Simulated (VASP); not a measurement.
# Zr3SiW (Pm-3m) in VASP: relaxation of cell and atoms with PBE

Aim: the relaxation of cell and atoms of Zr3SiW with PBE.

Everything below comes from runs of VASP 6.6.1. Logs are shortened: lines on timing, memory, paths and dates and some standing lists are left out, and cuts for length are marked.

## (1) The cell of the first run

Symmetry: Pm-3m, No. 221, cubic system. The conventional cell has a = 4.223 Å, b = 4.223 Å, c = 4.223 Å, α = 90.00°, β = 90.00°, γ = 90.00°. Within 2.8 Å of Zr (site symmetry 4/mmm) lie 2 W at 2.11 Å. Within 3.9 Å of Si (site symmetry m-3m) lie 12 Zr at 2.99 Å and 8 W at 3.66 Å. W (site symmetry m-3m) has 6 Zr at 2.11 Å within 2.8 Å.

The cell was generated, and may not be a known phase.

## (2) Relaxation of cell and atoms, PBE

Input file INCAR:

```
  PREC = Accurate
  ENCUT = 500
  EDIFF = 1E-7
  ISMEAR = 0
  SIGMA = 0.1
  LREAL = F
  LASPH = T
  NELM = 300
  ALGO = All
  ISIF = 3
  LWAVE = F
  LCHARG = F
  GGA = PE
  IBRION = 2
  NSW = 90
  EDIFFG = -0.04
  GGA_COMPAT = F
  NELMIN = 4
  ISEARCH = 1
  KPAR = 4
```

Input file KPOINTS:

```
Automatic mesh
0
Gamma
  4 4 4
```

Input file POSCAR:

```
Zr3SiW
1.0
    4.2234741900      0.0000000000      0.0000000000
    0.0000000000      4.2234741900      0.0000000000
    0.0000000000      0.0000000000      4.2234741900
Zr Si W
3 1 1
Direct
    0.0000000000      0.5000000000      0.5000000000
    0.5000000000      0.5000000000      0.0000000000
    0.5000000000      0.0000000000      0.5000000000
    0.0000000000      0.0000000000      0.0000000000
    0.5000000000      0.5000000000      0.5000000000
```

Potentials or basis: VASP PAW PBE potentials, release 64 (Zr_sv, Si, W_sv).

Command:

```sh
cat potpaw_PBE.64/Zr_sv/POTCAR potpaw_PBE.64/Si/POTCAR potpaw_PBE.64/W_sv/POTCAR > POTCAR
mpirun -np 4 vasp_std > vasp.out
```

OUTCAR:

```text
PREC = Accurate
   ENCUT = 500
   EDIFF = 1E-7
   ISMEAR = 0
   LREAL = F
   LASPH = T
   NELM = 300
   ISIF = 3
   GGA = PE
   IBRION = 2
   NSW = 90
   EDIFFG = -0.04
   NELMIN = 4

 ion  position               nearest neighbor table
   1  0.000  0.500  0.500-   5 2.11   5 2.11   4 2.99   2 2.99   2 2.99   4 2.99   3 2.99   4 2.99
                             4 2.99   2 2.99   3 2.99   3 2.99   2 2.99   3 2.99
   2  0.500  0.500  0.000-   5 2.11   5 2.11   4 2.99   1 2.99   1 2.99   3 2.99   3 2.99   3 2.99
                             4 2.99   3 2.99   1 2.99   4 2.99   1 2.99   4 2.99
   3  0.500  0.000  0.500-   5 2.11   5 2.11   4 2.99   1 2.99   2 2.99   4 2.99   1 2.99   2 2.99
                             2 2.99   2 2.99   1 2.99   4 2.99   4 2.99   1 2.99
   4  0.000  0.000  0.000-   1 2.99   2 2.99   3 2.99   1 2.99   3 2.99   1 2.99   2 2.99   1 2.99
                             2 2.99   3 2.99   3 2.99   2 2.99
   5  0.500  0.500  0.500-   1 2.11   2 2.11   3 2.11   2 2.11   3 2.11   1 2.11

  LATTYP: Found a simple cubic cell.
 ALAT       =     4.2234741900

  Lattice vectors:

 A1 = (   4.2234741900,   0.0000000000,   0.0000000000)
 A2 = (   0.0000000000,   4.2234741900,   0.0000000000)
 A3 = (   0.0000000000,   0.0000000000,   4.2234741900)

Analysis of symmetry for initial positions (statically):
=====================================================================
 Subroutine PRICEL returns:
 Original cell was already a primitive cell.

 Routine SETGRP: Setting up the symmetry group for a
 simple cubic supercell.

 Subroutine GETGRP returns: Found 48 space group operations
 (whereof 48 operations were pure point group operations)
 out of a pool of 48 trial point group operations.

The static configuration has the point symmetry O_h .

Analysis of symmetry for dynamics (positions and initial velocities):
=====================================================================
 Subroutine PRICEL returns:
 Original cell was already a primitive cell.

 Routine SETGRP: Setting up the symmetry group for a
 simple cubic supercell.

 Subroutine GETGRP returns: Found 48 space group operations
 (whereof 48 operations were pure point group operations)
 out of a pool of 48 trial point group operations.

The dynamic configuration has the point symmetry O_h .

 Subroutine INISYM returns: Found 48 space group operations
 (whereof 48 operations are pure point group operations),
 and found     1 'primitive' translations

----------------------------------------------------------------------------------------

                                     Primitive cell

  volume of cell :      75.3372

  direct lattice vectors                    reciprocal lattice vectors
     4.223474190  0.000000000  0.000000000     0.236771898  0.000000000  0.000000000
     0.000000000  4.223474190  0.000000000     0.000000000  0.236771898  0.000000000
     0.000000000  0.000000000  4.223474190     0.000000000  0.000000000  0.236771898

  length of vectors
     4.223474190  4.223474190  4.223474190     0.236771898  0.236771898  0.236771898

  position of ions in fractional coordinates (direct lattice)
     0.000000000  0.500000000  0.500000000
     0.500000000  0.500000000  0.000000000
     0.500000000  0.000000000  0.500000000
     0.000000000  0.000000000  0.000000000
     0.500000000  0.500000000  0.500000000

  ion indices of the primitive-cell ions
   primitive index   ion index
                 1           1
                 2           2
                 3           3
                 4           4
                 5           5

----------------------------------------------------------------------------------------

 KPOINTS: Automatic mesh

Automatic generation of k-mesh.
 Grid dimensions read from file:
 generate k-points for:    4    4    4

 Generating k-lattice:

  Cartesian coordinates                     Fractional coordinates (reciprocal lattice)
     0.059192974  0.000000000  0.000000000     0.250000000  0.000000000  0.000000000
     0.000000000  0.059192974  0.000000000     0.000000000  0.250000000  0.000000000
     0.000000000  0.000000000  0.059192974     0.000000000  0.000000000  0.250000000

  Length of vectors
     0.059192974  0.059192974  0.059192974

  Shift w.r.t. Gamma in fractional coordinates (k-lattice)
     0.000000000  0.000000000  0.000000000

 Subroutine IBZKPT returns following result:
 ===========================================

 Found     10 irreducible k-points:

 Following reciprocal coordinates:
            Coordinates               Weight
  0.000000  0.000000  0.000000      1.000000
  0.250000  0.000000  0.000000      6.000000
  0.500000  0.000000  0.000000      3.000000
  0.250000  0.250000  0.000000     12.000000
  0.500000  0.250000  0.000000     12.000000
  0.500000  0.500000  0.000000      3.000000
  0.250000  0.250000  0.250000      8.000000
  0.500000  0.250000  0.250000     12.000000
  0.500000  0.500000  0.250000      6.000000
  0.500000  0.500000  0.500000      1.000000
   k-points           NKPTS =     10   k-points in BZ     NKDIM =     10   number of bands    NBANDS=     32
   number of dos      NEDOS =    301   number of ions     NIONS =      5
   total plane-waves  NPLWV =  32768
   dimension x,y,z NGX =    32 NGY =   32 NGZ =   32
   dimension x,y,z NGXF=    64 NGYF=   64 NGZF=   64
   ions per type =               3   1   1
   NGX,Y,Z   is equivalent  to a cutoff of  12.60, 12.60, 12.60 a.u.
   NGXF,Y,Z  is equivalent  to a cutoff of  25.19, 25.19, 25.19 a.u.
 SYSTEM =  unknown system
   PREC   = accura    normal or accurate (medium, high low for compatibility)
   ISTART =      0    job   : 0-new  1-cont  2-samecut
   ICHARG =      2    charge: 1-file 2-atom 10-const
   ISPIN  =      1    spin polarized calculation?
   LNONCOLLINEAR =      F non collinear calculations
   LSORBIT =      F    spin-orbit coupling
   LASPH  =      T    aspherical Exc in radial PAW
   ENCUT  =  500.0 eV  36.75 Ry    6.06 a.u.   7.70  7.70  7.70*2*pi/ulx,y,z
   NELM   =    300;   NELMIN=  4; NELMDL= -5     # of ELM steps
   EDIFF  = 0.1E-06   stopping-criterion for ELM
   LREAL  =      F    real-space projection
   EDIFFG = -.4E-01   stopping-criterion for IOM
   NSW    =     90    number of steps for IOM
   IBRION =      2    ionic relax: 0-MD 1-quasi-New 2-CG
   NFREE  =      1    steps in history (QN), initial steepest desc. (CG)
   ISIF   =      3    stress and relaxation
   ISYM   =      2    0-nonsym 1-usesym 2-fastsym
   POTIM  = 0.5000    time-step for ionic-motion
   TEBEG  =    0.0;   TEEND  =   0.0 temperature during run
   PSTRESS=    0.0 pullay stress
   NELECT =      54.0000    total number of electrons
   NUPDOWN=      -1.0000    fix difference up-down
   EMIN   =  10.00;   EMAX   =-10.00  energy-range for DOS
   EFERMI =   0.00;   METHOD = LEGACY
   ISMEAR =     0;   SIGMA  =   0.10  broadening in eV -4-tet -1-fermi 0-gaus
   EFERMI_NEDOS =   21; number of points for ismear=-14 and -15
   IALGO  =     58    algorithm
   IMIX   =      4    mixing-type and parameters
     AMIX     =   0.40;   BMIX     =  1.00
     AMIX_MAG =   1.60;   BMIX_MAG =  1.00
  volume/ion in A,a.u.               =      15.07       101.68
  Fermi-wavevector in a.u.,A,eV,Ry     =   1.465108  2.768652 29.205461  2.146541
  Thomas-Fermi vector in A             =   2.581004
   LORBIT       =      0    0 simple, 1 ext, 2 COOP (PROOUT), +10 PAW based schemes
   GGA     = PE    functional components
   LHFCALC =     F    Hartree Fock is set to
   AEXX    =    0.0000 exact exchange contribution
   IVDW    =     0    specifies the selected vdW correction
   LEPSILON=     F    determine dielectric tensor
   LRPA    =     F    only Hartree local field effects (RPA)
 conjugate gradient relaxation of ions
 non-spin polarized calculation
 Gauss-broadening in eV      SIGMA  =   0.10
  energy-cutoff  :      500.00
  volume of cell :       75.34
 maximum number of plane-waves:      1936
 NGX is ok and might be reduce to    32

--------------------------------------- Ionic step        1  -------------------------------------------

 number of electron      54.0000001 magnetization

 Free energy of the ion-electron system (eV)
  ---------------------------------------------------
  ext. energy  EPLUGINS =         0.00000000
  ---------------------------------------------------
  free energy    TOTEN  =       -27.04121890 eV

  energy without entropy =      -27.02729134  energy(sigma->0) =      -27.03425512

 E-fermi :  12.8372     XC(G=0): -12.6589

 val. band max:       12.7860595358   @ k =   0.5000   0.0000   0.0000
 cond. band min:      12.8478908226   @ k =   0.2500   0.0000   0.0000
 fundamental gap:      0.0618312869
 Fermi energy:        12.8371857193

 k-point     1 :       0.0000    0.0000    0.0000
  band No.  band energies     occupation
      1     -60.3082      2.00000
      2     -35.4344      2.00000
      3     -35.2761      2.00000
      4     -35.2761      2.00000
      5     -26.3716      2.00000
      6     -26.3716      2.00000
[... 375 lines left out ...]
  energy  without entropy=      -27.0272917885  energy(sigma->0) =      -27.03425534

--------------------------------------- Ionic step        2  -------------------------------------------

 number of electron      54.0000062 magnetization

 E-fermi :   0.8708     XC(G=0):  -7.0704

 val. band max:        0.8454139378   @ k =   0.2500   0.0000   0.0000
 cond. band min:       0.8797591485   @ k =   0.5000   0.5000   0.0000
 fundamental gap:      0.0343452107
 Fermi energy:         0.8708167487

 k-point     1 :       0.0000    0.0000    0.0000
  band No.  band energies     occupation
      1     -73.0339      2.00000
      2     -49.8041      2.00000
      3     -49.8037      2.00000
      4     -49.8037      2.00000
      5     -37.1391      2.00000
      6     -37.1391      2.00000
[... 414 lines left out ...]
  energy  without entropy=      -38.6273215078  energy(sigma->0) =      -38.65780184

--------------------------------------- Ionic step        4  -------------------------------------------

 number of electron      53.9999986 magnetization

 E-fermi :   6.1549     XC(G=0):  -9.9933

 val. band max:        6.1505367222   @ k =   0.2500   0.2500   0.0000
 cond. band min:       6.2042627723   @ k =   0.5000   0.0000   0.0000
 fundamental gap:      0.0537260501
 Fermi energy:         6.1548582282

 k-point     1 :       0.0000    0.0000    0.0000
  band No.  band energies     occupation
      1     -66.6656      2.00000
      2     -42.9832      2.00000
      3     -42.9584      2.00000
      4     -42.9584      2.00000
      5     -31.1847      2.00000
      6     -31.1847      2.00000
[... 414 lines left out ...]
  energy  without entropy=      -39.0962333374  energy(sigma->0) =      -39.11532610

--------------------------------------- Ionic step        6  -------------------------------------------

 number of electron      54.0000013 magnetization

 Free energy of the ion-electron system (eV)
  ---------------------------------------------------
  ext. energy  EPLUGINS =         0.00000000
  ---------------------------------------------------
  free energy    TOTEN  =       -39.14082494 eV

  energy without entropy =      -39.10226739  energy(sigma->0) =      -39.12154616

 E-fermi :   6.7529     XC(G=0): -10.2690

 val. band max:        6.7303288081   @ k =   0.2500   0.2500   0.0000
 cond. band min:       6.7587108814   @ k =   0.5000   0.0000   0.0000
 fundamental gap:      0.0283820734
 Fermi energy:         6.7528616765

 k-point     1 :       0.0000    0.0000    0.0000
  band No.  band energies     occupation
      1     -66.0992      2.00000
      2     -42.2448      2.00000
      3     -42.2125      2.00000
      4     -42.2125      2.00000
      5     -30.7010      2.00000
      6     -30.7010      2.00000
[... 371 lines left out ...]
  FREE ENERGIE OF THE ION-ELECTRON SYSTEM (eV)
  ---------------------------------------------------
  free  energy   TOTEN  =       -39.1408249366 eV

  energy  without entropy=      -39.1022679712  energy(sigma->0) =      -39.12154645

 reached required accuracy - stopping structural energy minimisation
```

Wall time 7.1 min (4 MPI ranks of AMD EPYC 7R43 (Zen 3), shared host); peak memory 0.16 GiB.

Results:

```
Free energy                           : -39.1408 eV
Relaxed volume                        : 25.06 Å³/atom
Relaxed cell                          : a = 5.004 Å, b = 5.004 Å, c = 5.004 Å, α = 90.00°, β = 90.00°, γ = 90.00°
Space group after relaxing (to 0.1 Å) : Pm-3m (No. 221)
Energy gained by relaxing             : 2419.9 meV/atom
Ionic steps                           : 6
Pressure after relaxing               : -0.1 GPa
Band gap on the k mesh                : zero (bands 27 and 28 overlap by 0.93 eV)
```

Step by step:
```
step  energy change (eV)  largest force (eV/Å)  pressure (GPa)  volume (Å³)
   1              0.0000                0.0000          127.31        75.34
   2              2.2046                0.0000          -16.35       295.79
   3            -11.6471                0.0000           -7.67       141.72
   4            -11.9647                0.0000           -4.77       133.65
   5            -12.0932                0.0000            1.21       123.41
   6            -12.0996                0.0000           -0.11       125.31
```

Final structure:
```
Zr Si W
1.0
     5.00420    0.00000    0.00000
     0.00000    5.00420    0.00000
     0.00000    0.00000    5.00420
Zr Si W
3 1 1
Cartesian
  0.0000 2.5021 2.5021
  2.5021 2.5021 0.0000
  2.5021 0.0000 2.5021
  0.0000 0.0000 0.0000
  2.5021 2.5021 2.5021
```

Caveat: the k points lie up to 0.31 Å⁻¹ apart in the final cell, too coarse for converged energies and pressures of a metal; the volume moved by over 15 % at a fixed basis, so the end points are rough; spin-orbit coupling is left out, which moves the levels of the heavy elements.

The gap in the log of VASP goes by the Fermi energy; the results here count the filled bands.